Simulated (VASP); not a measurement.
# BRu4 (P6_3/mmc) in VASP: a series of runs, part 2 of 2

VASP 6.6.1. Earlier steps stand in the parts before.

### 3 Single point, PBE (13.62 Å³/atom)

This run uses another cell than the first one, of 13.62 Å³/atom.

INCAR reads:

```
  ALGO = Normal
  EDIFF = 1E-6
  ENCUT = 500
  GGA = PE
  GGA_COMPAT = F
  ISIF = 2
  ISMEAR = 0
  LASPH = T
  LCHARG = F
  LREAL = F
  LWAVE = F
  NBANDS = 70
  NELM = 120
  PREC = Accurate
  SIGMA = 0.1
```

KPOINTS reads:

```
k-points
0
Gamma
  12 12 2
```

POSCAR reads:

```
BRu4
1.0
    2.8735943545      0.0000000000      0.0000000000
   -1.4367971772      2.4886057111      0.0000000000
    0.0000000000      0.0000000000     19.0413740457
B Ru
2 8
Direct
    0.6666666667      0.3333333333      0.2500000000
    0.3333333333      0.6666666667      0.7500000000
    0.3333333333      0.6666666667      0.1735612218
    0.3333333333      0.6666666667      0.3264387782
    0.6666666667      0.3333333333      0.0576069981
    0.3333333333      0.6666666667      0.9423930019
    0.6666666667      0.3333333333      0.8264387782
    0.6666666667      0.3333333333      0.6735612218
    0.3333333333      0.6666666667      0.5576069981
    0.6666666667      0.3333333333      0.4423930019
```

Potentials or basis: VASP PAW PBE potentials, release 64 (B, Ru_pv).

Run with:

```console
cat potpaw_PBE.64/B/POTCAR potpaw_PBE.64/Ru_pv/POTCAR > POTCAR
mpirun -np 1 vasp_std > vasp.out
```

OUTCAR:

```text
EDIFF = 1E-6
   ENCUT = 500
   GGA = PE
   ISIF = 2
   ISMEAR = 0
   LASPH = T
   LREAL = F
   NELM = 120
   PREC = Accurate

 ion  position               nearest neighbor table
   1  0.667  0.333  0.250-   3 2.21   4 2.21   3 2.21   4 2.21   3 2.21   4 2.21
   2  0.333  0.667  0.750-   7 2.21   8 2.21   7 2.21   8 2.21   7 2.21   8 2.21
   3  0.333  0.667  0.174-   1 2.21   1 2.21   1 2.21   5 2.76   5 2.76   5 2.76   4 2.91
   4  0.333  0.667  0.326-   1 2.21   1 2.21   1 2.21  10 2.76  10 2.76  10 2.76   3 2.91
   5  0.667  0.333  0.058-   6 2.75   6 2.75   6 2.75   3 2.76   3 2.76   3 2.76
   6  0.333  0.667  0.942-   5 2.75   5 2.75   5 2.75   7 2.76   7 2.76   7 2.76
   7  0.667  0.333  0.826-   2 2.21   2 2.21   2 2.21   6 2.76   6 2.76   6 2.76   8 2.91
   8  0.667  0.333  0.674-   2 2.21   2 2.21   2 2.21   9 2.76   9 2.76   9 2.76   7 2.91
   9  0.333  0.667  0.558-  10 2.75  10 2.75  10 2.75   8 2.76   8 2.76   8 2.76
  10  0.667  0.333  0.442-   9 2.75   9 2.75   9 2.75   4 2.76   4 2.76   4 2.76

  LATTYP: Found a hexagonal cell.
 ALAT       =     2.8735943545
 C/A-ratio  =     6.6263263692

  Lattice vectors:

 A1 = (   2.8735943545,   0.0000000000,   0.0000000000)
 A2 = (  -1.4367971772,   2.4886057111,   0.0000000000)
 A3 = (   0.0000000000,   0.0000000000,  19.0413740457)

Analysis of symmetry for initial positions (statically):
=====================================================================
 Subroutine PRICEL returns:
 Original cell was already a primitive cell.

 Routine SETGRP: Setting up the symmetry group for a
 hexagonal supercell.

 Subroutine GETGRP returns: Found 24 space group operations
 (whereof 12 operations were pure point group operations)
 out of a pool of 24 trial point group operations.

The static configuration has the point symmetry D_3d.
 The point group associated with its full space group is D_6h.

Analysis of symmetry for dynamics (positions and initial velocities):
=====================================================================
 Subroutine PRICEL returns:
 Original cell was already a primitive cell.

 Routine SETGRP: Setting up the symmetry group for a
 hexagonal supercell.

 Subroutine GETGRP returns: Found 24 space group operations
 (whereof 12 operations were pure point group operations)
 out of a pool of 24 trial point group operations.

The dynamic configuration has the point symmetry D_3d.
 The point group associated with its full space group is D_6h.

 Subroutine INISYM returns: Found 24 space group operations
 (whereof 12 operations are pure point group operations),
 and found     1 'primitive' translations

----------------------------------------------------------------------------------------

                                     Primitive cell

  volume of cell :     136.1695

  direct lattice vectors                    reciprocal lattice vectors
     2.873594354  0.000000000  0.000000000     0.347996229  0.200915717  0.000000000
    -1.436797177  2.488605711  0.000000000     0.000000000  0.401831433  0.000000000
     0.000000000  0.000000000 19.041374046     0.000000000  0.000000000  0.052517218

  length of vectors
     2.873594354  2.873594354 19.041374046     0.401831433  0.401831433  0.052517218

  position of ions in fractional coordinates (direct lattice)
     0.666666667  0.333333333  0.250000000
     0.333333333  0.666666667  0.750000000
     0.333333333  0.666666667  0.173561222
     0.333333333  0.666666667  0.326438778
     0.666666667  0.333333333  0.057606998
[... 70 lines left out ...]
  0.333333  0.000000  0.500000      6.000000
 [... further k-points ...]
   k-points           NKPTS =     38   k-points in BZ     NKDIM =     38   number of bands    NBANDS=     70
   number of dos      NEDOS =    301   number of ions     NIONS =     10
   total plane-waves  NPLWV =  80640
   dimension x,y,z NGX =    24 NGY =   24 NGZ =  140
   dimension x,y,z NGXF=    48 NGYF=   48 NGZF=  280
   ions per type =               2   8
   NGX,Y,Z   is equivalent  to a cutoff of  13.88, 13.88, 12.22 a.u.
   NGXF,Y,Z  is equivalent  to a cutoff of  27.77, 27.77, 24.45 a.u.
 SYSTEM =  unknown system
   PREC   = accura    normal or accurate (medium, high low for compatibility)
   ISTART =      0    job   : 0-new  1-cont  2-samecut
   ICHARG =      2    charge: 1-file 2-atom 10-const
   ISPIN  =      1    spin polarized calculation?
   LNONCOLLINEAR =      F non collinear calculations
   LSORBIT =      F    spin-orbit coupling
   LASPH  =      T    aspherical Exc in radial PAW
   ENCUT  =  500.0 eV  36.75 Ry    6.06 a.u.   5.24  5.24 34.72*2*pi/ulx,y,z
   NELM   =    120;   NELMIN=  2; NELMDL= -5     # of ELM steps
   EDIFF  = 0.1E-05   stopping-criterion for ELM
   LREAL  =      F    real-space projection
[... 7 lines left out ...]
   TEBEG  =    0.0;   TEEND  =   0.0 temperature during run
   PSTRESS=    0.0 pullay stress
   NELECT =     118.0000    total number of electrons
   NUPDOWN=      -1.0000    fix difference up-down
   EMIN   =  10.00;   EMAX   =-10.00  energy-range for DOS
   EFERMI =   0.00;   METHOD = LEGACY
   ISMEAR =     0;   SIGMA  =   0.10  broadening in eV -4-tet -1-fermi 0-gaus
   EFERMI_NEDOS =   21; number of points for ismear=-14 and -15
   IALGO  =     38    algorithm
   IMIX   =      4    mixing-type and parameters
     AMIX     =   0.40;   BMIX     =  1.00
     AMIX_MAG =   1.60;   BMIX_MAG =  1.00
  volume/ion in A,a.u.               =      13.62        91.89
  Fermi-wavevector in a.u.,A,eV,Ry     =   1.560782  2.949450 33.144338  2.436040
  Thomas-Fermi vector in A             =   2.663943
   LORBIT       =      0    0 simple, 1 ext, 2 COOP (PROOUT), +10 PAW based schemes
   GGA     = PE    functional components
   LHFCALC =     F    Hartree Fock is set to
   AEXX    =    0.0000 exact exchange contribution
   IVDW    =     0    specifies the selected vdW correction
   LEPSILON=     F    determine dielectric tensor
   LRPA    =     F    only Hartree local field effects (RPA)
 non-spin polarized calculation
 Gauss-broadening in eV      SIGMA  =   0.10
  energy-cutoff  :      500.00
  volume of cell :      136.17
 maximum number of plane-waves:      3486
 NGX is ok and might be reduce to    24

 number of electron     118.0000024 magnetization

 Free energy of the ion-electron system (eV)
  ---------------------------------------------------
  ext. energy  EPLUGINS =         0.00000000
  ---------------------------------------------------
  free energy    TOTEN  =       -87.08917174 eV

  energy without entropy =      -87.05481029  energy(sigma->0) =      -87.07199101

 E-fermi :  10.4025     XC(G=0): -13.2538

 val. band max:       10.3993856577   @ k =   0.1667   0.0000   0.0000
 cond. band min:      10.4100984674   @ k =   0.5000   0.0000   0.5000
 fundamental gap:      0.0107128097
 Fermi energy:        10.4025126743

 k-point     1 :       0.0000    0.0000    0.0000
  band No.  band energies     occupation
      1     -32.8611      2.00000
      2     -32.8230      2.00000
      3     -32.7101      2.00000
      4     -32.6074      2.00000
      5     -32.4828      2.00000
      6     -32.3786      2.00000
[... 1741 lines left out ...]
     69      11.6983      0.00000
     70      11.6983      0.00000

 [... further k-points ...]

------------------------ aborting loop because EDIFF is reached ----------------------------------------

  FORCE on cell =-STRESS in cart. coord.  units (eV):
  Direction    XX          YY          ZZ          XY          YZ          ZX
  --------------------------------------------------------------------------------------
  -------------------------------------------------------------------------------------
  Total      -19.3955705    -19.3955705    -19.4148540     -0.0000000     -0.0000000      0.0000000
  in kB     -228.2092808   -228.2092808   -228.4361708     -0.0000000     -0.0000000      0.0000000
  external PRESSURE =    -228.2849108 kB  Pullay stress =       0.0000000 kB

 VOLUME and BASIS-vectors are now :
 -----------------------------------------------------------------------------
  energy-cutoff  :      500.00
  volume of cell :      136.17
      direct lattice vectors                 reciprocal lattice vectors
     2.873594354  0.000000000  0.000000000     0.347996229  0.200915717  0.000000000
    -1.436797177  2.488605711  0.000000000     0.000000000  0.401831433  0.000000000
     0.000000000  0.000000000 19.041374046     0.000000000  0.000000000  0.052517218

 POSITION                                       TOTAL-FORCE (eV/Angst)
 -----------------------------------------------------------------------------------
      1.43680      0.82954      4.76034        -0.000000      0.000000      0.000000
     -0.00000      1.65907     14.28103        -0.000000     -0.000000      0.000000
     -0.00000      1.65907      3.30484         0.000000     -0.000000     -0.008316
     -0.00000      1.65907      6.21584         0.000000     -0.000000      0.008316
      1.43680      0.82954      1.09692        -0.000000     -0.000000     -0.004430
     -0.00000      1.65907     17.94446        -0.000000      0.000000      0.004430
      1.43680      0.82954     15.73653        -0.000000      0.000000      0.008316
      1.43680      0.82954     12.82553        -0.000000      0.000000     -0.008316
     -0.00000      1.65907     10.61760         0.000000      0.000000     -0.004430
      1.43680      0.82954      8.42377        -0.000000     -0.000000      0.004430
 -----------------------------------------------------------------------------------
    total drift:                               -0.000000      0.000000     -0.000000

  FREE ENERGIE OF THE ION-ELECTRON SYSTEM (eV)
  ---------------------------------------------------
  free  energy   TOTEN  =       -87.0891717380 eV

  energy  without entropy=      -87.0548102852  energy(sigma->0) =      -87.07199101
```

It took 6.6 min on 1 thread of Oxide Virtual Turin-like, shared host; peak memory 0.37 GiB.

What came out:

```yaml
Free_energy: -87.0892 eV
Pressure: -22.8 GPa
Largest_force: 0.008 eV/Å
Band_gap_on_the_k_mesh: zero (bands 59 and 60 overlap by 2.12 eV)
```

Forces on the atoms (eV/Å):
```
B    0.000  0.000  0.000
B    0.000  0.000  0.000
Ru   0.000  0.000 -0.008
Ru   0.000  0.000  0.008
Ru   0.000  0.000 -0.004
Ru   0.000  0.000  0.004
Ru   0.000  0.000  0.008
Ru   0.000  0.000 -0.008
Ru   0.000  0.000 -0.004
Ru   0.000  0.000  0.004
```

Caveat: the cell stands under tension.

The gap in the log of VASP goes by the Fermi energy; the results here count the filled bands.